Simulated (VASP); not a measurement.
BaHfO3: single point with LDA

The system is BaHfO3.

```
Ba Hf O
1.0
     4.63864    0.00000    0.00000
     0.00000    4.63864    0.00000
     0.00000    0.00000    4.17038
Ba Hf O
1 1 3
Direct
  0.50000 0.50000 0.99642
  0.00000 0.00000 0.49788
  0.00000 0.50000 0.49889
  0.50000 0.00000 0.49889
  0.00000 0.00000 0.99794
```

This cell differs from its parent crystal: strain +0.1125 x Voigt [1, 1, 0, 0, 0, 0].

* Program: VASP 6.6.1
* Task: single point
* Functional: LDA
* Potentials or basis: VASP PAW LDA potentials, release 64 (Ba_sv, Hf_pv, O)
* Cutoff: 520 eV
* k mesh: 6 × 6 × 6
* Occupations: gaussian, width 0.05 eV
* Spin: no spin polarisation
* Dipole correction: no
* Further INCAR settings: ALGO = Normal; EDIFF = 1e-06; NBANDS = 27

* Pressure: -24.6 GPa
* Largest force: 0.015 eV/Å
* Band gap on the k mesh: 2.66 eV (least direct gap 2.95 eV)

Forces in eV/Å, atoms in the order of the input:
```
Ba   0.000  0.000 -0.005
Hf   0.000  0.000  0.008
O    0.000  0.000 -0.009
O    0.000  0.000 -0.009
O    0.000  0.000  0.015
```

Stress tensor (GPa, compression positive):
```
-28.44   0.00   0.00
  0.00 -28.44   0.00
  0.00   0.00 -16.92
```

Levels at points of the mesh, in eV from the valence-band top:
```csv
k point,band 16,band 17,band 18,band 19,band 20,band 21,band 22,band 23
"(0.00, 0.00, 0.00)",-0.52,-0.38,-0.38,-0.28,2.66,3.11,3.11,3.61
"(0.50, 0.00, 0.00)",-1.25,-1.09,-0.65,-0.58,3.38,4.50,4.66,5.05
"(0.50, 0.50, 0.00)",-1.35,-1.35,-1.30,-0.21,4.64,4.64,5.04,5.60
"(0.00, 0.00, 0.50)",-1.48,-1.24,-0.66,-0.66,3.19,5.53,5.64,5.64
"(0.50, 0.00, 0.50)",-1.30,-0.77,-0.74,-0.12,4.52,4.89,5.45,6.14
"(0.50, 0.50, 0.50)",-1.92,-0.10,0.00,0.00,4.96,5.13,5.13,5.46
```

Run time: 42 s on 1 thread of Intel(R) Xeon(R) Platinum 8488C (Sapphire Rapids), with other jobs on the host, peak memory 0.23 GiB.

Caveat: the cell differs from its parent crystal (strain +0.1125 x Voigt [1, 1, 0, 0, 0, 0]); the stress differs along the axes, from -28 to -17 GPa; spin-orbit coupling is left out, which moves the levels of the heavy elements. A k mesh can miss the band edges.
